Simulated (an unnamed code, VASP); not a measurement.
Cd3Se2S: VASP beside the unnamed code

INCAR

```
PREC = Accurate
ENCUT = 520
EDIFF = 1E-6
ISMEAR = 0
SIGMA = 0.1
LREAL = False
LASPH = True
NELM = 80
ALGO = Normal
ISIF = 2
LWAVE = False
LCHARG = False
GGA = PE
NBANDS = 36
```

Contents of KPOINTS:

```
regular mesh
0
Gamma
  6 6 6
```

Contents of POSCAR:

```
Cd3Se2S
1.0
   -2.0772763100      2.0772763100      8.8131369800
    2.0772763100     -2.0772763100      8.8131369800
    2.0772763100      2.0772763100     -8.8131369800
Cd Se S
3 2 1
Direct
    0.8333333300      0.8333333300      0.0000000000
    0.5000000000      0.5000000000      0.0000000000
    0.1666666700      0.1666666700      0.0000000000
    0.4166666700      0.9166666700      0.5000000000
    0.0833333300      0.5833333300      0.5000000000
    0.7500000000      0.2500000000      0.5000000000
```

Input for the unnamed code:

```yaml
crystal:
  lattice:
    - [-2.07727631, 2.07727631, 8.81313698]
    - [2.07727631, -2.07727631, 8.81313698]
    - [2.07727631, 2.07727631, -8.81313698]
  atoms:
    - { symbol: Cd, position: [0.83333333, 0.83333333, 0.0] }
    - { symbol: Cd, position: [0.5, 0.5, 0.0] }
    - { symbol: Cd, position: [0.16666667, 0.16666667, 0.0] }
    - { symbol: Se, position: [0.41666667, 0.91666667, 0.5] }
    - { symbol: Se, position: [0.08333333, 0.58333333, 0.5] }
    - { symbol: S, position: [0.75, 0.25, 0.5] }
basis:
  ecutwfc: 420
kpoints:
  mp_grid: { grid: [6, 6, 6] }
hamiltonian:
  xc: pbe
scf:
  occupations: { method: gaussian, width: 0.1 }
  lower_state_search: "off"
output:
  forces: true
  stress: true
  eigenvalues: true
```

Alike in both runs: task single point; functional PBE; k mesh 6 × 6 × 6; occupations gaussian, width 0.1 eV; no spin polarisation.

|  | VASP | unnamed code |
| --- | --- | --- |
| version | VASP 6.6.1 | unnamed code |
| potentials or method | VASP PAW PBE potentials, release 64 (Cd, Se, S) | scalar-relativistic, plane waves, PAW |
| plane-wave cutoff (eV) | 520 | 420 |
| valence electrons in the cell | 54 | 98 |

The unnamed code gave:

| Quantity | Value |
| --- | --- |
| gap on the k mesh at the Fermi level (eV) | 0.91 |
| least direct gap on the mesh (eV) | 0.91 |
| pressure (GPa) | 7.4 |
| traceless stress, the component that is largest in VASP (GPa) | -0.05 |
| rms of the force components (eV/Å) | 0.247 |

Task: Estimate VASP's values.

Result: gap on the k mesh at the Fermi level (eV): 0.91; least direct gap on the mesh (eV): 0.91; pressure (GPa): 7.8; traceless stress, the component that is largest in VASP (GPa): -0.05; rms of the force components (eV/Å): 0.252.

Atom by atom the forces differ by 0.005 eV/Å (rms over components). VASP's potentials hold 54 valence electrons a cell and the unnamed code's 98, so a difference there can come from the potentials and not from the codes.

Cost of the runs:

|  | VASP | unnamed code |
| --- | --- | --- |
| wall time | not given | 41 s |
| run on | 1 core | 1 thread |
| processor | Intel Xeon 8259CL | Intel Xeon at 2.5 GHz (Skylake/Cascade Lake) |
| launch command | `mpirun -np 1 vasp_std > vasp.out` | `dft run input.yaml --threads 1 --pin off --max-ram 2560MiB --backend cpu --events-out ev --progress --plain --runs-dir out` |

Each time is that of a single run on a shared host, so it is rough. A run may also have computed things that aren't shown. The unnamed code was a development build.
